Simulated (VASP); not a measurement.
A run of VASP 6.6.1 is set up as follows.

The input POSCAR:

```
AgH20O10F
1.0
    6.1573140000      0.0000000000      0.0000000000
    0.0000000000      6.1066630000      0.0000000000
    0.0000000000      0.0000000000      6.0857390000
O H Ag F
10 20 1 1
Direct
    0.6402142233      0.5797765490      0.1263445573
    0.8742773229      0.4668834681      0.4362658339
    0.5879024523      0.4147273233      0.7333702612
    0.6144724794      0.9105955249      0.3235432870
    0.9637481538     -0.0283460869      0.6757273028
    0.1621648660     -0.0263973958      0.1926306731
    0.0979647944      0.6814359987      0.8813227120
    0.4318441450      0.8015998263      0.6626968393
    0.1614177870      0.3023746357      0.8247642562
    0.2954047820      0.3861847297      0.4252564890
    0.5044407350      0.5102295640      0.1026169542
    0.6192635295      0.7116488989      0.2086353030
    0.9734276992      0.3580515250      0.3769468260
    0.7680946595      0.4941651439      0.3114494394
    0.7074350926      0.3854314541      0.6184622771
    0.6512904815      0.3770799207      0.8687030449
    0.6166000305      1.0452353438      0.2339567964
    0.5190087756      0.8945802315      0.4547023788
    1.0311639134      0.0955022407      0.7655602713
    0.8552105675      0.0560207760      0.5906102776
    0.2820223234      0.0524836560      0.1496449322
    0.1495457272     -0.1478221412      0.0785607138
   -0.0322056013      0.7614633393      0.8513181390
    0.0599612104      0.5177295685      0.8882733880
    0.3163067532      0.7660157438      0.7684687102
    0.5399107468      0.6730189631      0.6719479754
    0.2207618452      0.3153604514      0.6709456321
    0.2768414929      0.2697054021      0.9330994970
    0.4324612972      0.3964358276      0.5046552276
    0.3349999691      0.3705952007      0.2781420629
    0.1292771491      0.7273530568      0.4404230941
    0.4416048946      0.2613538687      0.0844926146
```

Contents of INCAR.step1:

```
PREC = Accurate
ENCUT = 580
ISMEAR = -1
SIGMA = 0.05
LREAL = Auto
LASPH = True
NELM = 120
NBANDS = 71
GGA = PE
ALGO = Normal
EDIFF = 1E-5
LWAVE = True
LCHARG = False
GGA_COMPAT = False
```

Contents of INCAR.step2:

```
PREC = Accurate
ENCUT = 580
EDIFF = 1E-6
ISMEAR = -1
SIGMA = 0.05
LREAL = Auto
LASPH = True
NELM = 120
ALGO = Normal
ISIF = 2
LWAVE = False
LCHARG = False
METAGGA = R2SCAN
LMIXTAU = True
IVDW = 12
VDW_S6 = 1.0
VDW_S8 = 0.78981345
VDW_A1 = 0.49484001
VDW_A2 = 5.73083694
NBANDS = 71
ISTART = 1
GGA_COMPAT = False
```

Contents of KPOINTS:

```
regular mesh
0
Gamma
  1 1 1
```

Potentials or basis: VASP PAW PBE potentials, release 64 (O, H, Ag, F).

Run with:

```console
$ cat potpaw_PBE.64/O/POTCAR potpaw_PBE.64/H/POTCAR potpaw_PBE.64/Ag/POTCAR potpaw_PBE.64/F/POTCAR > POTCAR
$ cp INCAR.step1 INCAR
$ mpirun -np 1 vasp_gam > vasp.out
$ cp INCAR.step2 INCAR
$ mpirun -np 1 vasp_gam > vasp.out
```

Question: What does it give for the largest force?

Answer: 3.422 eV/Å.

Question: Predict the pressure.

Answer: 11.6 GPa.

Question: What does it give for the band gap on the k mesh?

Answer: 3.07 eV.

Question: What does it give for the dispersion energy per atom?

Answer: -0.030 eV.

Stress tensor (GPa, compression positive):
```
10.55  2.07  0.94
 2.07 12.69  0.19
 0.94  0.19 11.59
```

Caveat: the k points lie up to 1.03 Å⁻¹ apart; the atoms stand as in a frame of molecular dynamics; the PAW data sets were made with another functional, which shifts forces and pressure a little.

Time and hardware: the r2SCAN+D3(BJ) single point behind this (32 atoms in its input) took 4.6 min of wall time on one MPI rank of Intel Xeon (Emerald Rapids). The host was shared with other jobs, which can slow a run.
